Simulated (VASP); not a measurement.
BN, 4 atoms in the cell. It takes space group P6_3mc (No. 186, hexagonal). Conventional cell: a = 2.523 Å, b = 2.523 Å, c = 4.175 Å, α = 90.00°, β = 90.00°, γ = 120.00°. B (site symmetry 3m) has 4 N at 1.49 to 1.80 Å within 2.0 Å. Within 2.0 Å of N (site symmetry 3m) lie 4 B at 1.49 to 1.80 Å.  This cell differs from its parent crystal: atoms moved along the polar distortion.

```yaml
Program: VASP 6.6.1
Task: single point
Functional: LDA
Potentials_or_basis: VASP PAW LDA potentials, release 64 (B, N)
Cutoff: 600 eV
k_mesh: 12 × 12 × 6
Occupations: gaussian, width 0.01 eV
Spin: no spin polarisation
Dipole_correction: no
Further_INCAR_settings: ALGO = Normal; EDIFF = 1e-06; NBANDS = 16
```

Potentials or basis: VASP PAW LDA potentials, release 64 (B, N).

Launch:

```console
$ cat potpaw_LDA.64/B/POTCAR potpaw_LDA.64/N/POTCAR > POTCAR
$ mpirun -np 1 vasp_std > vasp.out
```

Hardware: 1 thread of AMD EPYC (Zen 3) (shared host).

How long does it take, and how much memory?

Wall time 26 s on 1 thread of AMD EPYC (Zen 3), on a shared host, peak memory 0.11 GiB. Counts: scf iterations 12, k points 76.
